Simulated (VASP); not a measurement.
A run of VASP 6.6.1:

File POSCAR:

```
H
1.0
   -1.6932260045      1.6932260045      2.0605324640
    1.6932260045     -1.6932260045      2.0605324640
    1.6932260045      1.6932260045     -2.0605324640
H
2
Direct
    0.9098622900      0.9098622900      0.0000000000
    0.0901377100      0.0901377100      0.0000000000
```

INCAR.step1

```
  PREC = Accurate
  ENCUT = 550
  ISMEAR = 0
  SIGMA = 0.02
  LREAL = False
  LASPH = True
  NELM = 120
  NBANDS = 8
  GGA = PE
  ALGO = Normal
  EDIFF = 1E-5
  LWAVE = True
  LCHARG = False
  GGA_COMPAT = False
```

File INCAR.step2:

```
  PREC = Accurate
  ENCUT = 550
  EDIFF = 1E-6
  ISMEAR = 0
  SIGMA = 0.02
  LREAL = False
  LASPH = True
  NELM = 120
  ALGO = Normal
  ISIF = 2
  LWAVE = False
  LCHARG = True
  METAGGA = R2SCAN
  LMIXTAU = True
  LELF = True
  LVHAR = True
  NBANDS = 8
  ISTART = 1
  GGA_COMPAT = False
```

File KPOINTS:

```
Automatic mesh
0
Gamma
  10 10 10
```

Potentials or basis: VASP PAW PBE potentials, release 64 (H).

Launch:

```console
$ cat potpaw_PBE.64/H/POTCAR > POTCAR
$ cp INCAR.step1 INCAR
$ mpirun -np 1 vasp_std > vasp.out
$ cp INCAR.step2 INCAR
$ mpirun -np 1 vasp_std > vasp.out
```

Hardware: 1 thread of Intel Xeon 8481C, with other jobs on the host.

Estimate the wall time of this run.

Wall time 33 s on 1 thread of Intel Xeon 8481C, with other jobs on the host, peak memory 0.14 GiB. Counts: k points 102.
